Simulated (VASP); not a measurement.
# WSeS (v_ha.b) in VASP: single point with PBEsol+D3(BJ)

Aim: the single point of WSeS (v_ha.b) with PBEsol+D3(BJ).

Program: VASP 6.6.1. These are calculated values, not measurements. Logs are shortened: lines on timing, memory, paths and dates and some standing lists are left out, and cuts for length are marked.

## (1) The cell of the first run

The cell holds a slab with vacuum, 3 atoms: a = 3.240 Å, b = 3.240 Å, c = 24.760 Å, α = 90.00°, β = 90.00°, γ = 120.00°.

## (2) Single point, PBEsol+D3(BJ)

Contents of INCAR:

```
  ALGO = Normal
  DIPOL = 0.5 0.5 0.623
  EDIFF = 1E-6
  ENCUT = 400
  GGA = PS
  GGA_COMPAT = F
  IDIPOL = 3
  ISIF = 2
  ISMEAR = 0
  IVDW = 12
  LASPH = T
  LCHARG = F
  LDIPOL = T
  LREAL = F
  LWAVE = F
  NBANDS = 20
  NELM = 120
  NELMDL = -8
  PREC = Accurate
  SIGMA = 0.04
```

Contents of KPOINTS:

```
k-points
0
Gamma
  12 12 1
```

Contents of POSCAR:

```
WSeS
1.0
    3.2404358972      0.0000000000      0.0000000000
   -1.6202179486      2.8062998063      0.0000000000
    0.0000000000      0.0000000000     24.7600000000
S W Se
1 1 1
Direct
    0.0000000000      0.0000000000      0.5597313587
    0.3333333333      0.6666666667      0.6208285912
    0.0000000000      0.0000000000      0.6891004816
```

Potentials or basis: VASP PAW PBE potentials, release 64 (S, W_sv, Se).

Started as:

```bash
$ cat potpaw_PBE.64/S/POTCAR potpaw_PBE.64/W_sv/POTCAR potpaw_PBE.64/Se/POTCAR > POTCAR
$ mpirun -np 1 vasp_std > vasp.out
```

OUTCAR:

```text
EDIFF = 1E-6
   ENCUT = 400
   GGA = PS
   ISIF = 2
   ISMEAR = 0
   IVDW = 12
   LASPH = T
   LREAL = F
   NELM = 120
   NELMDL = -8
   PREC = Accurate
 IVDW          = 12

 ion  position               nearest neighbor table
   1  0.000  0.000  0.560-   2 2.41   2 2.41   2 2.41
   2  0.333  0.667  0.621-   1 2.41   1 2.41   1 2.41   3 2.52   3 2.52   3 2.52
   3  0.000  0.000  0.689-   2 2.52   2 2.52   2 2.52

  LATTYP: Found a hexagonal cell.
 ALAT       =     3.2404358972
 C/A-ratio  =     7.6409473248

  Lattice vectors:

 A1 = (   3.2404358972,   0.0000000000,   0.0000000000)
 A2 = (  -1.6202179486,   2.8062998063,   0.0000000000)
 A3 = (   0.0000000000,   0.0000000000,  24.7600000000)

Analysis of symmetry for initial positions (statically):
=====================================================================
 Subroutine PRICEL returns:
 Original cell was already a primitive cell.

 Routine SETGRP: Setting up the symmetry group for a
 hexagonal supercell.

 Subroutine GETGRP returns: Found  6 space group operations
 (whereof  6 operations were pure point group operations)
 out of a pool of 24 trial point group operations.

The static configuration has the point symmetry C_3v.

Analysis of symmetry for dynamics (positions and initial velocities):
=====================================================================
 Subroutine PRICEL returns:
 Original cell was already a primitive cell.

 Routine SETGRP: Setting up the symmetry group for a
 hexagonal supercell.

 Subroutine GETGRP returns: Found  6 space group operations
 (whereof  6 operations were pure point group operations)
 out of a pool of 24 trial point group operations.

The dynamic configuration has the point symmetry C_3v.

 Subroutine INISYM returns: Found  6 space group operations
 (whereof  6 operations are pure point group operations),
 and found     1 'primitive' translations

----------------------------------------------------------------------------------------

                                     Primitive cell

  volume of cell :     225.1584

  direct lattice vectors                    reciprocal lattice vectors
     3.240435897  0.000000000  0.000000000     0.308600457  0.178170557  0.000000000
    -1.620217949  2.806299806  0.000000000     0.000000000  0.356341114  0.000000000
     0.000000000  0.000000000 24.760000000     0.000000000  0.000000000  0.040387722

  length of vectors
     3.240435897  3.240435897 24.760000000     0.356341114  0.356341114  0.040387722

  position of ions in fractional coordinates (direct lattice)
     0.000000000  0.000000000  0.559731359
     0.333333333  0.666666667  0.620828591
     0.000000000  0.000000000  0.689100482

  ion indices of the primitive-cell ions
   primitive index   ion index
                 1           1
                 2           2
                 3           3

----------------------------------------------------------------------------------------

 KPOINTS: k-points

Automatic generation of k-mesh.
 Grid dimensions read from file:
 generate k-points for:   12   12    1

 Generating k-lattice:

  Cartesian coordinates                     Fractional coordinates (reciprocal lattice)
     0.025716705  0.014847546  0.000000000     0.083333333  0.000000000  0.000000000
     0.000000000  0.029695093  0.000000000     0.000000000  0.083333333  0.000000000
     0.000000000  0.000000000  0.040387722     0.000000000  0.000000000  1.000000000

  Length of vectors
     0.029695093  0.029695093  0.040387722

  Shift w.r.t. Gamma in fractional coordinates (k-lattice)
     0.000000000  0.000000000  0.000000000

 Subroutine IBZKPT returns following result:
 ===========================================

 Found     19 irreducible k-points:

 Following reciprocal coordinates:
            Coordinates               Weight
  0.000000  0.000000  0.000000      1.000000
  0.083333  0.000000  0.000000      6.000000
  0.166667  0.000000  0.000000      6.000000
  0.250000  0.000000  0.000000      6.000000
  0.333333  0.000000  0.000000      6.000000
  0.416667  0.000000  0.000000      6.000000
[... 11 lines left out ...]
  0.333333  0.250000  0.000000     12.000000
  0.333333  0.333333  0.000000      2.000000
   k-points           NKPTS =     19   k-points in BZ     NKDIM =     19   number of bands    NBANDS=     20
   number of dos      NEDOS =    301   number of ions     NIONS =      3
   total plane-waves  NPLWV =  93312
   dimension x,y,z NGX =    24 NGY =   24 NGZ =  162
   dimension x,y,z NGXF=    48 NGYF=   48 NGZF=  324
   ions per type =               1   1   1
   NGX,Y,Z   is equivalent  to a cutoff of  12.31, 12.31, 10.88 a.u.
   NGXF,Y,Z  is equivalent  to a cutoff of  24.63, 24.63, 21.75 a.u.
 SYSTEM =  unknown system
   PREC   = accura    normal or accurate (medium, high low for compatibility)
   ISTART =      0    job   : 0-new  1-cont  2-samecut
   ICHARG =      2    charge: 1-file 2-atom 10-const
   ISPIN  =      1    spin polarized calculation?
   LNONCOLLINEAR =      F non collinear calculations
   LSORBIT =      F    spin-orbit coupling
   LASPH  =      T    aspherical Exc in radial PAW
   ENCUT  =  400.0 eV  29.40 Ry    5.42 a.u.   5.28  5.28 40.38*2*pi/ulx,y,z
   NELM   =    120;   NELMIN=  2; NELMDL= -8     # of ELM steps
   EDIFF  = 0.1E-05   stopping-criterion for ELM
   LREAL  =      F    real-space projection
   EDIFFG = 0.1E-04   stopping-criterion for IOM
   NSW    =      0    number of steps for IOM
   IBRION =     -1    ionic relax: 0-MD 1-quasi-New 2-CG
   NFREE  =      0    steps in history (QN), initial steepest desc. (CG)
   ISIF   =      2    stress and relaxation
   ISYM   =      2    0-nonsym 1-usesym 2-fastsym
   POTIM  = 0.5000    time-step for ionic-motion
   TEBEG  =    0.0;   TEEND  =   0.0 temperature during run
   PSTRESS=    0.0 pullay stress
   NELECT =      26.0000    total number of electrons
   NUPDOWN=      -1.0000    fix difference up-down
   EMIN   =  10.00;   EMAX   =-10.00  energy-range for DOS
   EFERMI =   0.00;   METHOD = LEGACY
   ISMEAR =     0;   SIGMA  =   0.04  broadening in eV -4-tet -1-fermi 0-gaus
   EFERMI_NEDOS =   21; number of points for ismear=-14 and -15
   IALGO  =     38    algorithm
   IMIX   =      4    mixing-type and parameters
     AMIX     =   0.40;   BMIX     =  1.00
     AMIX_MAG =   1.60;   BMIX_MAG =  1.00
  volume/ion in A,a.u.               =      75.05       506.48
  Fermi-wavevector in a.u.,A,eV,Ry     =   0.797205  1.506499  8.646985  0.635535
  Thomas-Fermi vector in A             =   1.903877
   LORBIT       =      0    0 simple, 1 ext, 2 COOP (PROOUT), +10 PAW based schemes
   GGA     = PS    functional components
   LHFCALC =     F    Hartree Fock is set to
   AEXX    =    0.0000 exact exchange contribution
   IVDW    =    12    specifies the selected vdW correction
   LEPSILON=     F    determine dielectric tensor
   LRPA    =     F    only Hartree local field effects (RPA)
 non-spin polarized calculation
 Gauss-broadening in eV      SIGMA  =   0.04
  energy-cutoff  :      400.00
  volume of cell :      225.16
 maximum number of plane-waves:      4136
 NGX is ok and might be reduce to    24
   NGX = 11   NGY = 11   NGZ = 81

 dipolmoment           0.000000      0.000000      0.000020 electrons x Angstroem

 number of electron      26.0000003 magnetization

 dipolmoment           0.000000      0.000000     -0.033718 electrons x Angstroem

 Free energy of the ion-electron system (eV)
  ---------------------------------------------------
  ext. energy  EPLUGINS =         0.00000000
  ---------------------------------------------------
  free energy    TOTEN  =       -24.20289982 eV

  energy without entropy =      -24.20289982  energy(sigma->0) =      -24.20289982

 E-fermi :  -2.2235     XC(G=0):  -3.1825

 val. band max:       -2.5207274477   @ k =   0.0000   0.0000   0.0000
 cond. band min:      -0.8645416418   @ k =   0.3333   0.3333   0.0000
 fundamental gap:      1.6561858058
 Fermi energy:        -2.2234856701

 k-point     1 :       0.0000    0.0000    0.0000
  band No.  band energies     occupation
      1     -76.4542      2.00000
      2     -40.7053      2.00000
      3     -40.5679      2.00000
      4     -40.5679      2.00000
      5     -17.3697      2.00000
      6     -15.7729      2.00000
[... 12 lines left out ...]
     19       2.6856      0.00000
     20       2.9868      0.00000

 k-point     2 :       0.0833    0.0000    0.0000
  band No.  band energies     occupation
      1     -76.4534      2.00000
      2     -40.7018      2.00000
      3     -40.5870      2.00000
      4     -40.5724      2.00000
      5     -17.2595      2.00000
      6     -15.7256      2.00000
[... 12 lines left out ...]
     19       2.9848      0.00000
     20       3.1242      0.00000

 k-point     3 :       0.1667    0.0000    0.0000
  band No.  band energies     occupation
      1     -76.4510      2.00000
      2     -40.6922      2.00000
      3     -40.6388      2.00000
      4     -40.5845      2.00000
      5     -16.9444      2.00000
      6     -15.5912      2.00000
[... 12 lines left out ...]
     19       3.4816      0.00000
     20       3.5372      0.00000

 k-point     4 :       0.2500    0.0000    0.0000
  band No.  band energies     occupation
      1     -76.4477      2.00000
      2     -40.7089      2.00000
      3     -40.6789      2.00000
      4     -40.6010      2.00000
      5     -16.4722      2.00000
      6     -15.3938      2.00000
[... 12 lines left out ...]
     19       4.0345      0.00000
     20       4.1788      0.00000

 k-point     5 :       0.3333    0.0000    0.0000
  band No.  band energies     occupation
      1     -76.4445      2.00000
      2     -40.7780      2.00000
      3     -40.6657      2.00000
      4     -40.6175      2.00000
      5     -15.9319      2.00000
      6     -15.1765      2.00000
[... 12 lines left out ...]
     19       4.3136      0.00000
     20       4.7253      0.00000

 k-point     6 :       0.4167    0.0000    0.0000
  band No.  band energies     occupation
      1     -76.4421      2.00000
      2     -40.8281      2.00000
      3     -40.6560      2.00000
      4     -40.6295      2.00000
      5     -15.4708      2.00000
      6     -15.0008      2.00000
[... 12 lines left out ...]
     19       4.6777      0.00000
     20       4.9416      0.00000

 k-point     7 :       0.5000    0.0000    0.0000
  band No.  band energies     occupation
      1     -76.4412      2.00000
      2     -40.8463      2.00000
      3     -40.6524      2.00000
      4     -40.6339      2.00000
      5     -15.2823      2.00000
      6     -14.9315      2.00000
[... 12 lines left out ...]
     19       4.9033      0.00000
     20       5.1128      0.00000
[... 162 lines left out ...]
 k-point    15 :       0.3333    0.1667    0.0000
  band No.  band energies     occupation
      1     -76.4412      2.00000
      2     -40.8116      2.00000
      3     -40.6697      2.00000
      4     -40.6524      2.00000
      5     -15.3099      2.00000
      6     -14.9191      2.00000
[... 12 lines left out ...]
     19       5.3113      0.00000
     20       5.8586      0.00000

 k-point    16 :       0.4167    0.1667    0.0000
  band No.  band energies     occupation
      1     -76.4404      2.00000
      2     -40.8237      2.00000
      3     -40.6772      2.00000
      4     -40.6493      2.00000
      5     -15.1446      2.00000
      6     -14.8537      2.00000
[... 12 lines left out ...]
     19       5.7870      0.00000
     20       6.2828      0.00000

 k-point    17 :       0.2500    0.2500    0.0000
  band No.  band energies     occupation
      1     -76.4412      2.00000
      2     -40.7951      2.00000
      3     -40.6865      2.00000
      4     -40.6524      2.00000
      5     -15.3189      2.00000
      6     -14.9150      2.00000
[... 12 lines left out ...]
     19       5.2883      0.00000
     20       5.6340      0.00000

 k-point    18 :       0.3333    0.2500    0.0000
  band No.  band energies     occupation
      1     -76.4400      2.00000
      2     -40.7986      2.00000
      3     -40.7143      2.00000
      4     -40.6476      2.00000
      5     -15.0648      2.00000
      6     -14.8066      2.00000
[... 12 lines left out ...]
     19       4.9535      0.00000
     20       6.3410      0.00000

 k-point    19 :       0.3333    0.3333    0.0000
  band No.  band energies     occupation
      1     -76.4396      2.00000
      2     -40.7773      2.00000
      3     -40.7473      2.00000
      4     -40.6458      2.00000
      5     -14.9734      2.00000
      6     -14.7618      2.00000
[... 12 lines left out ...]
     19       4.2700      0.00000
     20       6.6476      0.00000

------------------------ aborting loop because EDIFF is reached ----------------------------------------

 vacuum level on the upper side and lower side of the slab       (xc-potential included)        -0.349         0.319

 Edisp (eV)   -0.78996

 E8    (eV) :    -0.5423

  FORCE on cell =-STRESS in cart. coord.  units (eV):
  Direction    XX          YY          ZZ          XY          YZ          ZX
  --------------------------------------------------------------------------------------
  -------------------------------------------------------------------------------------
  Total      -1.55261    -1.55261     0.28088     0.00000    -0.00000     0.00000
  in kB     -11.04805   -11.04805     1.99871     0.00000    -0.00000     0.00000
  external pressure =       -6.70 kB  Pullay stress =        0.00 kB

 VOLUME and BASIS-vectors are now :
 -----------------------------------------------------------------------------
  energy-cutoff  :      400.00
  volume of cell :      225.16
      direct lattice vectors                 reciprocal lattice vectors
     3.240435897  0.000000000  0.000000000     0.308600457  0.178170557  0.000000000
    -1.620217949  2.806299806  0.000000000     0.000000000  0.356341114  0.000000000
     0.000000000  0.000000000 24.760000000     0.000000000  0.000000000  0.040387722

 POSITION                                       TOTAL-FORCE (eV/Angst)
 -----------------------------------------------------------------------------------
      0.00000      0.00000     13.85895         0.000000      0.000000     -0.123523
     -0.00000      1.87087     15.37172        -0.000000     -0.000000      0.050275
      0.00000      0.00000     17.06213        -0.000000      0.000000      0.073248
 -----------------------------------------------------------------------------------
    total drift:                                0.000000     -0.000000     -0.000027

  FREE ENERGIE OF THE ION-ELECTRON SYSTEM (eV)
  ---------------------------------------------------
  free  energy   TOTEN  =       -24.9928589501 eV

  energy  without entropy=      -24.9928589501  energy(sigma->0) =      -24.99285895

 vacuum level on the upper side and lower side of the slab         2.561         3.246
```

Run time: 67 s. Hardware: 1 thread of Intel Xeon 6975P-C (Granite Rapids), shared host; peak memory 0.32 GiB.

What came out:

* Free energy: -24.9929 eV
* Largest force: 0.124 eV/Å
* Band gap on the k mesh: 1.66 eV, indirect (least direct gap 1.68 eV)
* Dispersion energy per atom: -0.263 eV

Forces on the atoms (eV/Å):
```
S    0.000  0.000 -0.124
W    0.000  0.000  0.050
Se   0.000  0.000  0.073
```

Caveat: the PAW data sets were made with another functional, which shifts forces and pressure a little; spin-orbit coupling is left out, which moves the levels of the heavy elements.
